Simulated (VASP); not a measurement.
# Au in VASP: further runs

The runs below take Au through single point, with LDA.

Everything below comes from runs of VASP 6.6.1. Logs are shortened: lines on timing, memory, paths and dates and some standing lists are left out, and cuts for length are marked.

### 1 The cell of the first run

The typed cell holds 4 atoms: a = 3.973 Å, b = 8.449 Å, c = 2.814 Å, α = 90.00°, β = 135.13°, γ = 90.00°.

### 2 Single point, LDA

Contents of INCAR:

```
SYSTEM = Au
PREC = Accurate ; ENCUT = 520
EDIFF = 1E-7 ; ISMEAR = 0
SIGMA = 0.1 ; LREAL = .FALSE.
LASPH = .TRUE. ; NELM = 60
ALGO = Fast ; ISIF = 2
LWAVE = .FALSE. ; LCHARG = .FALSE.
GGA = CA ; NBANDS = 30
ISYM = 0
```

Contents of KPOINTS:

```
regular mesh
0
G
  9 4 17
  0 0 0
```

Contents of POSCAR:

```
Au
1.0
    3.9732694511      0.0000000000     -0.0080482954
    0.0000000000      8.4491997745      0.0000000000
   -1.9906771600      0.0000000000      1.9895605867
Au
4
Direct
    0.0000000000      0.5000000000      0.0000000000
    0.5000000000      0.7500000000      0.0000000000
    0.0000000000      0.0000000000      0.0000000000
    0.5000000000      0.2500000000      0.0000000000
```

Potentials or basis: VASP PAW LDA potentials, release 64 (Au).

Started as:

```bash
$ cat potpaw_LDA.64/Au/POTCAR > POTCAR
$ mpirun -np 1 vasp_std > vasp.out
```

OUTCAR:

```text
SYSTEM = Au
   PREC = Accurate
   ENCUT = 520
   EDIFF = 1E-7
   ISMEAR = 0
   LREAL = .FALSE.
   LASPH = .TRUE.
   NELM = 60
   ISIF = 2
   GGA = CA
   ISYM = 0

 ion  position               nearest neighbor table
   1  0.000  0.500  0.000-   2 2.90   4 2.90   2 2.90   4 2.90   2 2.90   4 2.90   2 2.90   4 2.90

   2  0.500  0.750  0.000-   1 2.90   3 2.90   1 2.90   3 2.90   1 2.90   3 2.90   1 2.90   3 2.90

   3  0.000  0.000  0.000-   2 2.90   4 2.90   2 2.90   4 2.90   2 2.90   4 2.90   2 2.90   4 2.90

   4  0.500  0.250  0.000-   1 2.90   3 2.90   1 2.90   3 2.90   1 2.90   3 2.90   1 2.90   3 2.90

IMPORTANT INFORMATION: All symmetrisations will be switched off!
NOSYMM: (Re-)initialisation of all symmetry stuff for point group C_1.

----------------------------------------------------------------------------------------

                                     Primitive cell

  volume of cell :      66.6561

  direct lattice vectors                    reciprocal lattice vectors
     3.973269451  0.000000000 -0.008048295     0.252193030  0.000000000  0.252334565
     0.000000000  8.449199775  0.000000000     0.000000000  0.118354404  0.000000000
    -1.990677160  0.000000000  1.989560587     0.001020187  0.000000000  0.503644307

  length of vectors
     3.973277602  8.449199775  2.814453212     0.356754898  0.118354404  0.503645340

  position of ions in fractional coordinates (direct lattice)
     0.000000000  0.500000000  0.000000000
     0.500000000  0.750000000  0.000000000
     0.000000000  0.000000000  0.000000000
     0.500000000  0.250000000  0.000000000

  ion indices of the primitive-cell ions
   primitive index   ion index
                 1           1
                 2           2
                 3           3
                 4           4

----------------------------------------------------------------------------------------

 KPOINTS: regular mesh

Automatic generation of k-mesh.
 Grid dimensions read from file:
 generate k-points for:    9    4   17

 Generating k-lattice:

  Cartesian coordinates                     Fractional coordinates (reciprocal lattice)
     0.028021448  0.000000000  0.028037174     0.111111111  0.000000000  0.000000000
     0.000000000  0.029588601  0.000000000     0.000000000  0.250000000  0.000000000
     0.000060011  0.000000000  0.029626136     0.000000000  0.000000000  0.058823529

  Length of vectors
     0.039639433  0.029588601  0.029626196

  Shift w.r.t. Gamma in fractional coordinates (k-lattice)
     0.000000000  0.000000000  0.000000000

 Subroutine IBZKPT returns following result:
 ===========================================

 Found    307 irreducible k-points:

 Following reciprocal coordinates:
            Coordinates               Weight
  0.000000  0.000000  0.000000      1.000000
  0.111111  0.000000  0.000000      2.000000
  0.222222  0.000000  0.000000      2.000000
  0.333333  0.000000  0.000000      2.000000
  0.444444  0.000000  0.000000      2.000000
  0.000000  0.250000  0.000000      2.000000
[... 16 lines left out ...]
  0.333333  0.000000  0.058824      2.000000
  0.444444  0.000000  0.058824      2.000000
 [... further k-points ...]
   k-points           NKPTS =    307   k-points in BZ     NKDIM =    307   number of bands    NBANDS=     30
   number of dos      NEDOS =    301   number of ions     NIONS =      4
   total plane-waves  NPLWV =  46080
   dimension x,y,z NGX =    30 NGY =   64 NGZ =   24
   dimension x,y,z NGXF=    60 NGYF=  128 NGZF=   48
   ions per type =               4
   NGX,Y,Z   is equivalent  to a cutoff of  12.55, 12.59, 14.18 a.u.
   NGXF,Y,Z  is equivalent  to a cutoff of  25.10, 25.19, 28.35 a.u.
 SYSTEM =  Au
   PREC   = accura    normal or accurate (medium, high low for compatibility)
   ISTART =      0    job   : 0-new  1-cont  2-samecut
   ICHARG =      2    charge: 1-file 2-atom 10-const
   ISPIN  =      1    spin polarized calculation?
   LNONCOLLINEAR =      F non collinear calculations
   LSORBIT =      F    spin-orbit coupling
   LASPH  =      T    aspherical Exc in radial PAW
   ENCUT  =  520.0 eV  38.22 Ry    6.18 a.u.   7.39 15.71  5.23*2*pi/ulx,y,z
   NELM   =     60;   NELMIN=  2; NELMDL= -5     # of ELM steps
   EDIFF  = 0.1E-06   stopping-criterion for ELM
   LREAL  =      F    real-space projection
   EDIFFG = 0.1E-05   stopping-criterion for IOM
   NSW    =      0    number of steps for IOM
   IBRION =     -1    ionic relax: 0-MD 1-quasi-New 2-CG
   NFREE  =      0    steps in history (QN), initial steepest desc. (CG)
   ISIF   =      2    stress and relaxation
   ISYM   =      0    0-nonsym 1-usesym 2-fastsym
   POTIM  = 0.5000    time-step for ionic-motion
   TEBEG  =    0.0;   TEEND  =   0.0 temperature during run
   PSTRESS=    0.0 pullay stress
   NELECT =      44.0000    total number of electrons
   NUPDOWN=      -1.0000    fix difference up-down
   EMIN   =  10.00;   EMAX   =-10.00  energy-range for DOS
   EFERMI =   0.00;   METHOD = LEGACY
   ISMEAR =     0;   SIGMA  =   0.10  broadening in eV -4-tet -1-fermi 0-gaus
   EFERMI_NEDOS =   21; number of points for ismear=-14 and -15
   IALGO  =     68    algorithm
   IMIX   =      4    mixing-type and parameters
     AMIX     =   0.40;   BMIX     =  1.00
     AMIX_MAG =   1.60;   BMIX_MAG =  1.00
  volume/ion in A,a.u.               =      16.66       112.45
  Fermi-wavevector in a.u.,A,eV,Ry     =   1.425430  2.693672 27.644999  2.031850
  Thomas-Fermi vector in A             =   2.545815
   LORBIT       =      0    0 simple, 1 ext, 2 COOP (PROOUT), +10 PAW based schemes
   GGA     = CA    functional components
   LHFCALC =     F    Hartree Fock is set to
   AEXX    =    0.0000 exact exchange contribution
   IVDW    =     0    specifies the selected vdW correction
   LEPSILON=     F    determine dielectric tensor
   LRPA    =     F    only Hartree local field effects (RPA)
 non-spin polarized calculation
 RMM-DIIS sequential band-by-band and
 Gauss-broadening in eV      SIGMA  =   0.10
  energy-cutoff  :      520.00
  volume of cell :       66.66
 maximum number of plane-waves:      1831
 NGX is ok and might be reduce to    30

 number of electron      44.0000009 magnetization

 Free energy of the ion-electron system (eV)
  ---------------------------------------------------
  ext. energy  EPLUGINS =         0.00000000
  ---------------------------------------------------
  free energy    TOTEN  =       -17.76097617 eV

  energy without entropy =      -17.75388190  energy(sigma->0) =      -17.75742904

 E-fermi :   9.6989     XC(G=0): -13.1132

 val. band max:        9.6985186587   @ k =   0.4444   0.5000   0.0588
 cond. band min:       9.7142838977   @ k =  -0.0000   0.2500   0.0588
 fundamental gap:      0.0157652390
 Fermi energy:         9.6989173831

 k-point     1 :       0.0000    0.0000    0.0000
  band No.  band energies     occupation
      1      -0.4841      2.00000
      2       1.7922      2.00000
      3       1.7922      2.00000
      4       2.2883      2.00000
      5       2.6545      2.00000
      6       3.4749      2.00000
[... 22 lines left out ...]
     29      24.7481      0.00000
     30      24.7920      0.00000

 k-point     2 :       0.1111    0.0000    0.0000
  band No.  band energies     occupation
      1      -0.1785      2.00000
      2       2.0121      2.00000
      3       2.0121      2.00000
      4       2.4876      2.00000
      5       2.8475      2.00000
      6       3.6214      2.00000
[... 22 lines left out ...]
     29      22.2568      0.00000
     30      24.5391      0.00000

 k-point     3 :       0.2222    0.0000    0.0000
  band No.  band energies     occupation
      1       0.6727      2.00000
      2       2.3031      2.00000
      3       2.3031      2.00000
      4       2.8482      2.00000
      5       3.5139      2.00000
      6       4.3417      2.00000
[... 22 lines left out ...]
     29      22.5275      0.00000
     30      24.3267      0.00000

 k-point     4 :       0.3333    0.0000    0.0000
  band No.  band energies     occupation
      1       1.8626      2.00000
      2       2.2590      2.00000
      3       2.2590      2.00000
      4       3.2389      2.00000
      5       4.2210      2.00000
      6       4.2897      2.00000
[... 22 lines left out ...]
     29      21.4823      0.00000
     30      23.4617      0.00000

 k-point     5 :       0.4444    0.0000    0.0000
  band No.  band energies     occupation
      1       2.1354      2.00000
      2       2.1354      2.00000
      3       3.0021      2.00000
      4       3.4784      2.00000
      5       4.0766      2.00000
      6       4.2539      2.00000
[... 22 lines left out ...]
     29      18.6951      0.00000
     30      20.9273      0.00000
[... 526 lines left out ...]
     29      21.1846      0.00000
     30      24.5571      0.00000

 k-point    22 :       0.2222    0.0000    0.0588
  band No.  band energies     occupation
      1       1.3564      2.00000
      2       2.3943      2.00000
      3       2.3943      2.00000
      4       3.1360      2.00000
      5       3.9579      2.00000
      6       4.3068      2.00000
[... 22 lines left out ...]
     29      22.9327      0.00000
     30      22.9876      0.00000

 k-point    23 :       0.3333    0.0000    0.0588
  band No.  band energies     occupation
      1       2.2598      2.00000
      2       2.2598      2.00000
      3       2.5724      2.00000
      4       3.5123      2.00000
      5       4.0486      2.00000
      6       4.3895      2.00000
[... 22 lines left out ...]
     29      20.0344      0.00000
     30      22.1518      0.00000

 k-point    24 :       0.4444    0.0000    0.0588
  band No.  band energies     occupation
      1       2.1873      2.00000
      2       2.1873      2.00000
      3       3.4344      2.00000
      4       3.4658      2.00000
      5       4.0490      2.00000
      6       4.0587      2.00000
[... 22 lines left out ...]
     29      19.5328      0.00000
     30      19.6888      0.00000

 [... further k-points ...]

------------------------ aborting loop because EDIFF is reached ----------------------------------------

  FORCE on cell =-STRESS in cart. coord.  units (eV):
  Direction    XX          YY          ZZ          XY          YZ          ZX
  --------------------------------------------------------------------------------------
  -------------------------------------------------------------------------------------
  Total        0.1482536     -0.8381713      0.2231150     -0.0000019      0.0000030     -0.0187002
  in kB        3.5634942    -20.1466894      5.3628997     -0.0000461      0.0000712     -0.4494875
  external PRESSURE =      -3.7400985 kB  Pullay stress =       0.0000000 kB

 VOLUME and BASIS-vectors are now :
 -----------------------------------------------------------------------------
  energy-cutoff  :      520.00
  volume of cell :       66.66
      direct lattice vectors                 reciprocal lattice vectors
     3.973269451  0.000000000 -0.008048295     0.252193030  0.000000000  0.252334565
     0.000000000  8.449199775  0.000000000     0.000000000  0.118354404  0.000000000
    -1.990677160  0.000000000  1.989560587     0.001020187  0.000000000  0.503644307

 POSITION                                       TOTAL-FORCE (eV/Angst)
 -----------------------------------------------------------------------------------
      0.00000      4.22460      0.00000         0.000000     -0.000001     -0.000000
      1.98663      6.33690     -0.00402         0.000000     -0.000002      0.000000
      0.00000      0.00000      0.00000         0.000000     -0.000000      0.000000
      1.98663      2.11230     -0.00402        -0.000000      0.000003     -0.000000
 -----------------------------------------------------------------------------------
    total drift:                               -0.000000      0.000000      0.000000

  FREE ENERGIE OF THE ION-ELECTRON SYSTEM (eV)
  ---------------------------------------------------
  free  energy   TOTEN  =       -17.7609761744 eV

  energy  without entropy=      -17.7538818992  energy(sigma->0) =      -17.75742904
```

Wall time 20 min (1 thread of Intel Xeon 8259CL, shared host); peak memory 0.52 GiB.

Results:

```
Free energy            : -17.7610 eV
Pressure               : -0.4 GPa
Band gap on the k mesh : zero (bands 22 and 23 overlap by 4.96 eV)
```

Caveat: spin-orbit coupling is left out, which moves the levels of the heavy elements.

### 3 Single point, LDA

This run uses another cell than the first one, of 16.75 Å³/atom.

Contents of INCAR:

```
  ALGO = Fast
  EDIFF = 1E-6
  ENCUT = 520
  GGA = CA
  ISIF = 2
  ISMEAR = 0
  ISYM = 0
  LASPH = T
  LCHARG = F
  LREAL = F
  LWAVE = F
  NBANDS = 30
  NELM = 100
  PREC = Accurate
  SIGMA = 0.1
```

Contents of KPOINTS:

```
k-points
0
Gamma
  9 4 17
```

Changes to POSCAR since step 2:

```diff
@@ -2,5 +2,5 @@
 1.0
-    3.9732694511      0.0000000000     -0.0080482954
+    3.9732776024      0.0000000000      0.0000000000
     0.0000000000      8.4491997745      0.0000000000
-   -1.9906771600      0.0000000000      1.9895605867
+   -1.9866388012      0.0000000000      1.9956665873
 Au
```

Potentials or basis: VASP PAW LDA potentials, release 64 (Au).

Started as:

```bash
$ cat potpaw_LDA.64/Au/POTCAR > POTCAR
$ mpirun -np 1 vasp_std > vasp.out
```

Run time: 17 min. Hardware: 1 thread of Intel Xeon 8259CL, shared host; peak memory 0.52 GiB.

The run converged. Its results:

```yaml
Free_energy: -17.7612 eV
Pressure: -1.4 GPa
Band_gap_on_the_k_mesh: zero (bands 22 and 23 overlap by 4.90 eV)
```

Stress tensor (GPa, compression positive):
```
-0.63  0.00 -0.20
 0.00 -3.06  0.00
-0.20  0.00 -0.40
```

Levels at points of the mesh, in eV from the Fermi level:
| k point | band 19 | band 20 | band 21 | band 22 | band 23 | band 24 | band 25 | band 26 |
| --- | --- | --- | --- | --- | --- | --- | --- | --- |
| (0.00, 0.00, 0.00) | -2.50 | -2.50 | -2.01 | -1.72 | -1.70 | 0.24 | 4.94 | 10.64 |
| (0.00, 0.50, 0.00) | -2.30 | -2.30 | -2.29 | -2.29 | -2.16 | -2.16 | 8.94 | 8.94 |

Caveat: spin-orbit coupling is left out, which moves the levels of the heavy elements.
